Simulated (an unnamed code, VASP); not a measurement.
# Two plane-wave programs on BaTiO3

```
Ba Ti O
1.0
     2.84013    1.63975    2.33140
    -2.84013    1.63975    2.33140
     0.00000   -3.27950    2.33140
Ba Ti O
1 1 3
Direct
  0.99492 0.99492 0.99492
  0.49626 0.49626 0.49626
  0.49362 0.99267 0.49362
  0.49362 0.49362 0.99267
  0.99267 0.49362 0.49362
```

Change from the starting cell: polar distortion scaled by 0.10.

Alike in both runs: task single point; functional r2SCAN; k mesh 9 × 9 × 9; no spin polarisation.

```csv
,VASP,unnamed code
version,VASP 6.6.1,unnamed code
potentials or method,"VASP PAW PBE potentials, release 64 (Ba_sv, Ti_sv, O)","scalar-relativistic, plane waves, PAW"
plane-wave cutoff (eV),660,600
occupations,"gaussian, width 0.01 eV",fixed
valence electrons in the cell,40,40
```

The unnamed code gave:

* gap on the k mesh at the Fermi level (eV): 2.16
* least direct gap on the mesh (eV): 2.24
* pressure (GPa): -3.7
* traceless stress, the component that is largest in VASP (GPa): -0.90
* rms of the force components (eV/Å): 0.036

Q: What did VASP give for the same quantities?

A: gap on the k mesh at the Fermi level (eV): 2.14; least direct gap on the mesh (eV): 2.26; pressure (GPa): -2.1; traceless stress, the component that is largest in VASP (GPa): -0.92; rms of the force components (eV/Å): 0.029.

VASP's potentials were made for PBE, not for r2SCAN. Atom by atom the forces differ by 0.008 eV/Å (rms over components).

Neither program's run includes spin-orbit coupling.

Time and hardware:

- unnamed code: 12 s of wall time on 4 threads of an Intel Xeon 6975P-C (Granite Rapids), started by `dft run input.yaml --threads 4 --pin off --max-ram 10240MiB --backend cpu --events-out ev --progress --plain --runs-dir out`.

Each run was timed once on a host shared with other jobs, which can slow it. A run may also have computed things that aren't shown. The unnamed code was a development build. These times show the scale of the cost.
